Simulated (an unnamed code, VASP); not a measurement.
**Al3N in VASP and in the unnamed code**

```xyz
4
Lattice="2.8568 0.0000 0.0000 0.0000 2.8568 0.0000 0.0000 0.0000 21.1747" Properties=species:S:1:pos:R:3 pbc="T T T"
Al    1.4284    1.4284    4.0000
Al    0.0000    0.0000    6.0848
Al    1.4284    1.4284    8.1747
N     1.4284    1.9045   10.6447
```

Alike in both runs: task single point; functional PBE; k mesh 9 × 9 × 1; occupations gaussian, width 0.1 eV; collinear spin.

```csv
,VASP,unnamed code
version,VASP 6.6.1,unnamed code
potentials or method,"VASP PAW PBE potentials, release 64 (Al, N)","scalar-relativistic, plane waves, PAW"
plane-wave cutoff (eV),520,420
valence electrons in the cell,14,14
```

|  | VASP | unnamed code | unnamed code less VASP |
| --- | --- | --- | --- |
| gap on the k mesh at the Fermi level (eV) | none | none | - |
| rms of the force components (eV/Å) | 0.649 | 0.648 | -0.0009 |
| net moment per atom (μB) | 0.56 | 0.56 | 0.000 |
| size of the moment on the site where the two differ most (μB) | 1.61 | 2.10 | +0.487 |
| work function, face that differs most (eV) | 6.85 | 6.84 | -0.003 |

Site moments also hang on the region over which each program counts them. Atom by atom the forces differ by 0.001 eV/Å (rms over components). A gap of «none» marks a metal or a gap that the smearing closes.

Run times:

|  | VASP | unnamed code |
| --- | --- | --- |
| wall time | not given | 27 s |
| run on | 1 core | 1 thread |
| processor | Intel Xeon 6975P-C (Granite Rapids) | Arm Neoverse V1 |
| launch command | `mpirun -np 1 vasp_std > vasp.out` | `dft run input.yaml --threads 1 --pin off --max-ram 3072MiB --backend cpu --events-out ev --progress --plain --runs-dir out` |

Each time is that of a single run on a host shared with other jobs, which can slow it. A time includes anything else that the run computed. The unnamed code was a development build.
